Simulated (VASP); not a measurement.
# TiN (Fm-3m) in VASP: single point with PBE

Aim: the single point of TiN with PBE.

Everything below comes from runs of VASP 6.6.1. Logs are shortened: lines on timing, memory, paths and dates and some standing lists are left out, and cuts for length are marked.

## Step 1: The cell of the first run

The structure is cubic, space group Fm-3m (No. 225). The conventional cell has a = 4.247 Å, b = 4.247 Å, c = 4.247 Å, α = 90.00°, β = 90.00°, γ = 90.00°. Ti (site symmetry m-3m) has 6 N at 2.12 Å within 2.8 Å. N (site symmetry m-3m) has 6 Ti at 2.12 Å within 2.8 Å.

## Step 2: Single point, PBE

The input, INCAR:

```
SYSTEM = TiN
PREC = Accurate
ENCUT = 600
EDIFF = 1E-6
ISMEAR = 0
SIGMA = 0.1
LREAL = .False.
LASPH = .True.
NELM = 120
ALGO = Normal
ISIF = 2
LWAVE = .False.
LCHARG = .False.
GGA = PE
NBANDS = 16
GGA_COMPAT = .False.
```

The input, KPOINTS:

```
Automatic mesh
0
Gamma
  18 18 18
  0 0 0
```

The input, POSCAR:

```
TiN
1.0
    0.0000000000      2.1233522801      2.1233522801
    2.1233522801      0.0000000000      2.1233522801
    2.1233522801      2.1233522801      0.0000000000
Ti N
1 1
Direct
    0.0000000000      0.0000000000      0.0000000000
    0.5000000000      0.5000000000      0.5000000000
```

Potentials or basis: VASP PAW PBE potentials, release 64 (Ti_sv, N).

Command:

```
$ cat potpaw_PBE.64/Ti_sv/POTCAR potpaw_PBE.64/N/POTCAR > POTCAR
$ mpirun -np 1 vasp_std > vasp.out
```

OUTCAR:

```text
SYSTEM = TiN
   PREC = Accurate
   ENCUT = 600
   EDIFF = 1E-6
   ISMEAR = 0
   LREAL = .False.
   LASPH = .True.
   NELM = 120
   ISIF = 2
   GGA = PE

 ion  position               nearest neighbor table
   1  0.000  0.000  0.000-   2 2.12   2 2.12   2 2.12   2 2.12   2 2.12   2 2.12
   2  0.500  0.500  0.500-   1 2.12   1 2.12   1 2.12   1 2.12   1 2.12   1 2.12

  LATTYP: Found a face centered cubic cell.
 ALAT       =     4.2467045602

  Lattice vectors:

 A1 = (   0.0000000000,   2.1233522801,   2.1233522801)
 A2 = (   2.1233522801,   0.0000000000,   2.1233522801)
 A3 = (   2.1233522801,   2.1233522801,   0.0000000000)

Analysis of symmetry for initial positions (statically):
=====================================================================
 Subroutine PRICEL returns:
 Original cell was already a primitive cell.

 Routine SETGRP: Setting up the symmetry group for a
 face centered cubic supercell.

 Subroutine GETGRP returns: Found 48 space group operations
 (whereof 48 operations were pure point group operations)
 out of a pool of 48 trial point group operations.

The static configuration has the point symmetry O_h .

Analysis of symmetry for dynamics (positions and initial velocities):
=====================================================================
 Subroutine PRICEL returns:
 Original cell was already a primitive cell.

 Routine SETGRP: Setting up the symmetry group for a
 face centered cubic supercell.

 Subroutine GETGRP returns: Found 48 space group operations
 (whereof 48 operations were pure point group operations)
 out of a pool of 48 trial point group operations.

The dynamic configuration has the point symmetry O_h .

 Subroutine INISYM returns: Found 48 space group operations
 (whereof 48 operations are pure point group operations),
 and found     1 'primitive' translations

----------------------------------------------------------------------------------------

                                     Primitive cell

  volume of cell :      19.1468

  direct lattice vectors                    reciprocal lattice vectors
     0.000000000  2.123352280  2.123352280    -0.235476706  0.235476706  0.235476706
     2.123352280  0.000000000  2.123352280     0.235476706 -0.235476706  0.235476706
     2.123352280  2.123352280  0.000000000     0.235476706  0.235476706 -0.235476706

  length of vectors
     3.002873592  3.002873592  3.002873592     0.407857618  0.407857618  0.407857618

  position of ions in fractional coordinates (direct lattice)
     0.000000000  0.000000000  0.000000000
     0.500000000  0.500000000  0.500000000

[... 78 lines left out ...]
   EDIFFG = 0.1E-04   stopping-criterion for IOM
   NSW    =      0    number of steps for IOM
   IBRION =     -1    ionic relax: 0-MD 1-quasi-New 2-CG
   NFREE  =      0    steps in history (QN), initial steepest desc. (CG)
   ISIF   =      2    stress and relaxation
   ISYM   =      2    0-nonsym 1-usesym 2-fastsym
   POTIM  = 0.5000    time-step for ionic-motion
   TEBEG  =    0.0;   TEEND  =   0.0 temperature during run
   PSTRESS=    0.0 pullay stress
   NELECT =      17.0000    total number of electrons
   NUPDOWN=      -1.0000    fix difference up-down
   EMIN   =  10.00;   EMAX   =-10.00  energy-range for DOS
   EFERMI =   0.00;   METHOD = LEGACY
   ISMEAR =     0;   SIGMA  =   0.10  broadening in eV -4-tet -1-fermi 0-gaus
   EFERMI_NEDOS =   21; number of points for ismear=-14 and -15
   IALGO  =     38    algorithm
   IMIX   =      4    mixing-type and parameters
     AMIX     =   0.40;   BMIX     =  1.00
     AMIX_MAG =   1.60;   BMIX_MAG =  1.00
  volume/ion in A,a.u.               =       9.57        64.60
  Fermi-wavevector in a.u.,A,eV,Ry     =   1.573472  2.973431 33.685507  2.475815
  Thomas-Fermi vector in A             =   2.674751
   LORBIT       =      0    0 simple, 1 ext, 2 COOP (PROOUT), +10 PAW based schemes
   GGA     = PE    functional components
   LHFCALC =     F    Hartree Fock is set to
   AEXX    =    0.0000 exact exchange contribution
   IVDW    =     0    specifies the selected vdW correction
   LEPSILON=     F    determine dielectric tensor
   LRPA    =     F    only Hartree local field effects (RPA)
 non-spin polarized calculation
 Gauss-broadening in eV      SIGMA  =   0.10
  energy-cutoff  :      600.00
  volume of cell :       19.15
 maximum number of plane-waves:       650
   NGX = 11   NGY = 11   NGZ = 11

 number of electron      17.0000002 magnetization

 Free energy of the ion-electron system (eV)
  ---------------------------------------------------
  ext. energy  EPLUGINS =         0.00000000
  ---------------------------------------------------
  free energy    TOTEN  =       -19.63989885 eV

  energy without entropy =      -19.63562235  energy(sigma->0) =      -19.63776060

 E-fermi :  11.4023     XC(G=0): -13.0005

 val. band max:       11.3716078503   @ k =  -0.1667   0.1111   0.0000
 cond. band min:      11.4069216543   @ k =   0.1111   0.0556   0.0000
 fundamental gap:      0.0353138040
 Fermi energy:        11.4023445517

 k-point     1 :       0.0000    0.0000    0.0000
  band No.  band energies     occupation
      1     -46.4746      2.00000
      2     -22.4572      2.00000
      3     -22.4572      2.00000
      4     -22.4572      2.00000
      5      -5.6798      2.00000
      6       9.3613      2.00000
[... 433 lines left out ...]
      3     -22.5047      2.00000
      4     -22.4754      2.00000
      5      -4.6481      2.00000
      6       5.9460      2.00000
[... 8 lines left out ...]
     15      24.3129      0.00000
     16      28.4201      0.00000

 [... further k-points ...]

------------------------ aborting loop because EDIFF is reached ----------------------------------------

  FORCE on cell =-STRESS in cart. coord.  units (eV):
  Direction    XX          YY          ZZ          XY          YZ          ZX
  --------------------------------------------------------------------------------------
  -------------------------------------------------------------------------------------
  Total        0.0433809      0.0433809      0.0433809      0.0000000      0.0000000      0.0000000
  in kB        3.6300554      3.6300554      3.6300554      0.0000000      0.0000000      0.0000000
  external PRESSURE =       3.6300554 kB  Pullay stress =       0.0000000 kB

 VOLUME and BASIS-vectors are now :
 -----------------------------------------------------------------------------
  energy-cutoff  :      600.00
  volume of cell :       19.15
      direct lattice vectors                 reciprocal lattice vectors
     0.000000000  2.123352280  2.123352280    -0.235476706  0.235476706  0.235476706
     2.123352280  0.000000000  2.123352280     0.235476706 -0.235476706  0.235476706
     2.123352280  2.123352280  0.000000000     0.235476706  0.235476706 -0.235476706

 POSITION                                       TOTAL-FORCE (eV/Angst)
 -----------------------------------------------------------------------------------
      0.00000      0.00000      0.00000         0.000000      0.000000     -0.000000
      2.12335      2.12335      2.12335         0.000000     -0.000000      0.000000
 -----------------------------------------------------------------------------------
    total drift:                                0.000000     -0.000000     -0.000000

  FREE ENERGIE OF THE ION-ELECTRON SYSTEM (eV)
  ---------------------------------------------------
  free  energy   TOTEN  =       -19.6398988466 eV

  energy  without entropy=      -19.6356223538  energy(sigma->0) =      -19.63776060
```

It took 54 s on 1 thread of Intel Xeon 8481C, shared host; peak memory 0.19 GiB.

What came out:

* Free energy: -19.6399 eV
* Pressure: 0.4 GPa
* Band gap on the k mesh: zero (an odd number of electrons rules out a gap without spin polarisation)

Caveat: an odd number of electrons without spin polarisation forces a metal; a magnetic or distorted state may lie lower.

The gap in the log of VASP goes by the Fermi energy; the results here count the filled bands.